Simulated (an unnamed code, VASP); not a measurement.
HC4: VASP beside the unnamed code

File POSCAR:

```
HC4
1.0
    2.5222496682      0.0000000000      0.0000000000
    1.2611248341      2.1843322873      0.0000000000
    0.0000000000      0.0000000000     19.9150770000
C H
8 2
Direct
    0.0000000000      0.0000000000      0.3333737095
    0.3333333333      0.3333333333      0.3578130676
    0.3333333333      0.3333333333      0.4355421567
    0.6666666667      0.6666666667      0.4612798637
    0.6666666667      0.6666666667      0.5387201363
    0.0000000000      0.0000000000      0.5644578433
    0.0000000000      0.0000000000      0.6421869324
    0.3333333333      0.3333333333      0.6666262905
    0.3333333333      0.3333333333      0.7259999428
    0.0000000000      0.0000000000      0.2780171142
```

File INCAR.step1:

```
PREC = Accurate
ENCUT = 580
ISMEAR = 0
SIGMA = 0.01
LREAL = False
LASPH = True
NELM = 120
NBANDS = 28
GGA = PE
ALGO = Normal
EDIFF = 1E-5
LWAVE = True
LCHARG = False
GGA_COMPAT = False
NELMDL = -8
```

The input INCAR.step2:

```
PREC = Accurate
ENCUT = 580
EDIFF = 1E-6
ISMEAR = 0
SIGMA = 0.01
LREAL = False
LASPH = True
NELM = 120
ALGO = Normal
ISIF = 2
LWAVE = False
LCHARG = True
METAGGA = R2SCAN
LMIXTAU = True
LELF = True
LVHAR = True
NBANDS = 28
ISTART = 1
GGA_COMPAT = False
```

File KPOINTS:

```
Automatic mesh
0
Gamma
  8 8 1
```

Input for the unnamed code:

```yaml
crystal:
  lattice:
    - [2.5222496682, 0.0, 0.0]
    - [1.2611248341, 2.1843322873, 0.0]
    - [0.0, 0.0, 19.915077]
  atoms:
    - { symbol: C, position: [0.0, 0.0, 0.3333737095] }
    - { symbol: C, position: [0.3333333333, 0.3333333333, 0.3578130676] }
    - { symbol: C, position: [0.3333333333, 0.3333333333, 0.4355421567] }
    - { symbol: C, position: [0.6666666667, 0.6666666667, 0.4612798637] }
    - { symbol: C, position: [0.6666666667, 0.6666666667, 0.5387201363] }
    - { symbol: C, position: [0.0, 0.0, 0.5644578433] }
    - { symbol: C, position: [0.0, 0.0, 0.6421869324] }
    - { symbol: C, position: [0.3333333333, 0.3333333333, 0.6666262905] }
    - { symbol: H, position: [0.3333333333, 0.3333333333, 0.7259999428] }
    - { symbol: H, position: [0.0, 0.0, 0.2780171142] }
scf:
  occupations: { method: fixed }
output:
  forces: true
hamiltonian:
  xc: r2scan
kpoints:
  mp_grid: { grid: [8, 8, 1] }
```

Alike in both runs: task single point; functional r2SCAN; k mesh 8 × 8 × 1; no spin polarisation.

```csv
,VASP,unnamed code
version,VASP 6.6.1,unnamed code
potentials or method,"VASP PAW PBE potentials, release 64 (C, H)","scalar-relativistic, plane waves, PAW"
plane-wave cutoff (eV),580,500
occupations,"gaussian, width 0.01 eV",fixed
valence electrons in the cell,34,34
```

```csv
,VASP,unnamed code,unnamed code less VASP
rms of the force components (eV/Å),0.460,0.465,+0.0050
```

VASP's potentials were made for PBE, not for r2SCAN. Atom by atom the forces differ by 0.014 eV/Å (rms over components).

Cost of the runs:

- unnamed code: 3.7 s of wall time on 2 threads of an Intel Xeon at 2.3 GHz, started by `dft run input.yaml --threads 2 --pin off --max-ram 6144MiB --backend cpu --events-out ev --progress --plain --runs-dir out`.

Each time is that of a single run on a shared host, so it is rough. A run may also have computed things that aren't shown. The unnamed code was a development build.
